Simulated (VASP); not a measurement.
Write the native input for VASP 6.6.1 that does the following.

```yaml
Task: relaxation of cell and atoms
Functional: PBEsol
Potentials_or_basis: VASP PAW PBE potentials, release 64 (Cr_pv)
Cutoff: 500 eV
k_mesh: 20 × 20 × 20
Occupations: gaussian, width 0.1 eV
Spin: no spin polarisation
Dipole_correction: no
Further_INCAR_settings: ALGO = Normal; EDIFF = 1e-07; IBRION = 2; EDIFFG = -0.002; NSW = 100; ISIF = 3
```

The structure of Cr lies in POSCAR:

```
Cr
1.0
   -1.4000000000      1.4000000000      1.4000000000
    1.4000000000     -1.4000000000      1.4000000000
    1.4000000000      1.4000000000     -1.4000000000
Cr
1
Direct
    0.0000000000      0.0000000000      0.0000000000
```

One way to write it, as run:

INCAR

```
SYSTEM = Cr
PREC     = Accurate       ! precision mode
ENCUT    = 500            ! plane-wave cutoff, eV
EDIFF    = 1E-7           ! SCF threshold, eV
ISMEAR   = 0              ! smearing method
SIGMA    = 0.1            ! smearing width, eV
LREAL    = .False.        ! projectors in reciprocal space
LASPH    = .True.         ! aspherical terms in the spheres
NELM     = 120            ! most SCF steps
ALGO     = Normal         ! electronic algorithm
ISIF     = 3              ! what is computed and relaxed
LWAVE    = .False.        ! write WAVECAR
LCHARG   = .False.        ! write CHGCAR
GGA      = PS             ! functional
IBRION   = 2              ! ionic algorithm
NSW      = 100            ! ionic steps
EDIFFG   = -0.002         ! ionic threshold
GGA_COMPAT= .False.      
NELMIN   = 4
```

KPOINTS

```
regular mesh
0
Gamma
  20 20 20
  0 0 0
```

Potentials or basis: VASP PAW PBE potentials, release 64 (Cr_pv).

Run with:

```bash
$ cat potpaw_PBE.64/Cr_pv/POTCAR > POTCAR
$ mpirun -np 1 vasp_std > vasp.out
```

Results of the run:

```
Relaxed volume                        : 11.12 Å³/atom
Relaxed cell                          : a = 2.435 Å, b = 2.435 Å, c = 2.435 Å, α = 109.47°, β = 109.47°, γ = 109.47°
Space group after relaxing (to 0.1 Å) : Im-3m (No. 229)
Energy gained by relaxing             : 1.6 meV/atom
Ionic steps                           : 3
Pressure after relaxing               : 0.0 GPa
Band gap on the k mesh                : zero (bands 6 and 7 overlap by 3.56 eV)
```

Caveat: the PAW data sets were made with another functional, which shifts forces and pressure a little; the run has no spin polarisation.

It took 28 s on 1 thread of Intel Xeon 8481C (shared host), peak memory 0.15 GiB.
